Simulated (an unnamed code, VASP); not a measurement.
# WSeS: VASP beside the unnamed code

```xyz
3
Lattice="3.1856 0.0000 0.0000 -1.5928 2.7588 0.0000 0.0000 0.0000 30.2000" Properties=species:S:1:pos:R:3 pbc="T T T"
S     1.5928    0.9196    6.9926
W     0.0000    1.8392    8.5196
Se    1.5928    0.9196   10.2178
```

Alike in both runs: functional LDA; k mesh 12 × 12 × 1; occupations gaussian, width 0.03 eV; no spin polarisation.

The unnamed code relaxed the structure, and its values are those at the end. VASP's run is a single point on that final structure, the one shown.

|  | VASP | unnamed code |
| --- | --- | --- |
| version | VASP 6.6.1 | unnamed code |
| potentials or method | VASP PAW LDA potentials, release 64 (S, W_sv, Se), cutoff 400 eV | scalar-relativistic, plane waves, PAW |
| valence electrons in the cell | 26 | 36 |

VASP gave:

- gap on the k mesh at the Fermi level (eV): 1.84
- least direct gap on the mesh (eV): 1.89
- rms of the force components (eV/Å): 0.044

Q: Estimate the unnamed code's values.

A: gap on the k mesh at the Fermi level (eV): 1.83; least direct gap on the mesh (eV): 1.88; rms of the force components (eV/Å): 0.001.

LDA's correlation is that of Perdew and Zunger in VASP and of Perdew and Wang (1992) in the unnamed code. VASP's potentials hold 26 valence electrons a cell and the unnamed code's 36, so a difference there can come from the potentials and not from the codes. The unnamed code's warnings: slab cell height set, structure snapped to symmetry, xc potential rough in thin density.

Spin-orbit coupling is off throughout.

Run times:

|  | VASP | unnamed code |
| --- | --- | --- |
| wall time | not given | 41 s |
| run on | 1 core | 2 threads |
| processor | Intel Xeon 8259CL | Intel Xeon Platinum 8488C (Sapphire Rapids) |
| launch command | `mpirun -np 1 vasp_std > vasp.out` | `dft run input.yaml --threads 2 --pin off --max-ram 5120MiB --backend cpu --events-out ev --progress --plain --runs-dir out` |

Each run was timed once on a host shared with other jobs, which can slow it. The unnamed code's time covers its whole relaxation, of 6 steps. The unnamed code was a development build.
